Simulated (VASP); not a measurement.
Input of a VASP 6.6.1 run:

The input INCAR:

```
SYSTEM = Al37N36
PREC = Accurate ; ENCUT = 520
EDIFF = 1E-6 ; ISMEAR = -1
SIGMA = 0.01 ; LREAL = Auto
LASPH = .TRUE. ; NELM = 120
ALGO = Normal ; ISIF = 2
LWAVE = .FALSE. ; LCHARG = .FALSE.
GGA = PE ; NELECT = 290.0
NBANDS = 188 ; GGA_COMPAT = .FALSE.
```

The input KPOINTS:

```
Automatic mesh
0
Gamma
  1 1 1
  0.25 0.25 0.25
```

The input POSCAR:

```
Al37N36
1.0
    9.3892708692      0.0000000883      0.0000000000
   -4.6946355111      8.1313470516      0.0000000000
    0.0000000000      0.0000000000     10.0348065900
Al N
37 36
Direct
    0.2226990342      0.1105394626      0.2487005717
    0.1105928846      0.2225743901      0.4965783434
    0.2218127641      0.1113786617      0.7483115806
    0.1108326482      0.2222771452      1.0030947650
    0.2223360810      0.4437626208      0.2459334102
    0.1103199772      0.5564351458      0.4983550314
    0.2108681451      0.4385009057      0.7539557507
    0.1094501971      0.5549524515      1.0012143444
    0.2270636919      0.7765836408      0.2484421695
    0.1117946522      0.8892903299      0.4975494349
    0.2204929793      0.7774842450      0.7506424627
    0.1141276180      0.8895947831      0.9999543015
    0.5565755193      0.1061337050      0.2483926519
    0.4440029645      0.2214125224      0.4975657320
    0.5556348643      0.1127008012      0.7506772414
    0.4435293960      0.2190600905      0.9999350282
    0.5516866669      0.4435632466      0.2314315313
    0.4190929470      0.5394927550      0.5290262831
    0.5560833689      0.4385432897      0.7532904749
    0.4359779336      0.5452791628      0.9796430986
    0.5651166484      0.7678168963      0.1900690706
    0.4441866356      0.8889634343      0.5063176671
    0.5545972131      0.7785369823      0.7437250484
    0.4433610924      0.8896928162      0.9937259420
    0.8893239377      0.1108294516      0.2459416308
    0.7766782607      0.2229323711      0.4983550502
    0.8946386488      0.1223144625      0.7539615659
    0.7781088733      0.2236240116      1.0012104955
    0.8890089772      0.4442512513      0.2478529331
    0.7836247051      0.5495045393      0.5087736663
    0.8896746853      0.4434714293      0.7515459542
    0.7792237247      0.5540449109      0.9964678244
    0.8897366508      0.7815667990      0.2314778879
    0.7936802708      0.9141374753      0.5290251108
    0.8946775549      0.7771894598      0.7532875685
    0.7878267159      0.8971474669      0.9797349870
    0.6479950727      0.6852345160      0.3828534343
    0.2215813162      0.1116592962      0.4391326713
    0.1118527333      0.2212459237      0.1932254552
    0.2216513601      0.1114671089      0.9393675772
    0.1111655996      0.2219891506      0.6861447840
    0.2205156382      0.4449568671      0.4398438751
    0.1108231606      0.5546618544      0.1913629832
    0.2112163861      0.4396202247      0.9379246624
    0.1101691522      0.5557660778      0.6880846126
    0.2236611437      0.7784702937      0.4396347153
    0.1156964101      0.8882337400      0.1907965972
    0.2206714081      0.7762757861      0.9399569967
    0.1114895961      0.8887782530      0.6872087394
    0.5546786654      0.1094471524      0.4395534347
    0.4449817011      0.2175494376      0.1907745329
    0.5566745104      0.1123610140      0.9400455354
    0.4443871935      0.2217675805      0.6872466397
    0.5560845081      0.4564114426      0.4430974934
    0.4267632970      0.5350648083      0.1643485397
    0.5575186858      0.4396587976      0.9397269915
    0.4366523696      0.5449211596      0.7112957793
    0.5605535178      0.7725132308      0.5014773286
    0.4482910934      0.8849308595      0.1860274606
    0.5560076844      0.7771183013      0.9411887213
    0.4414980412      0.8917339597      0.6964395380
    0.8881919892      0.1127247954      0.4398614678
    0.7785093898      0.2224225670      0.1913709806
    0.8934854343      0.1218881389      0.9379773301
    0.7772804096      0.2229763110      0.6881184065
    0.8886802772      0.4446304100      0.4388924933
    0.7799892419      0.5534337375      0.1856367447
    0.8890600037      0.4439831251      0.9396919182
    0.7783335609      0.5550169438      0.6934075693
    0.8768012746      0.7772337493      0.4431367521
    0.7978618135      0.9062961856      0.1644829168
    0.8935563779      0.7757517635      0.9397419439
    0.7881892633      0.8965157049      0.7112879039
```

Potentials or basis: VASP PAW PBE potentials, release 64 (Al, N).

Run with:

```bash
$ cat potpaw_PBE.64/Al/POTCAR potpaw_PBE.64/N/POTCAR > POTCAR
$ mpirun -np 1 vasp_std > vasp.out
```

(1) Predict the largest force.

## Answers

(1) 0.073 eV/Å.

Caveat: the cell carries a net charge on a neutralising background, which shifts energy and pressure.

Time and hardware: the PBE single point behind this (73 atoms in its input) took 49 min on one MPI rank of virtual AMD Turin. The host was shared with other jobs, which can slow a run.
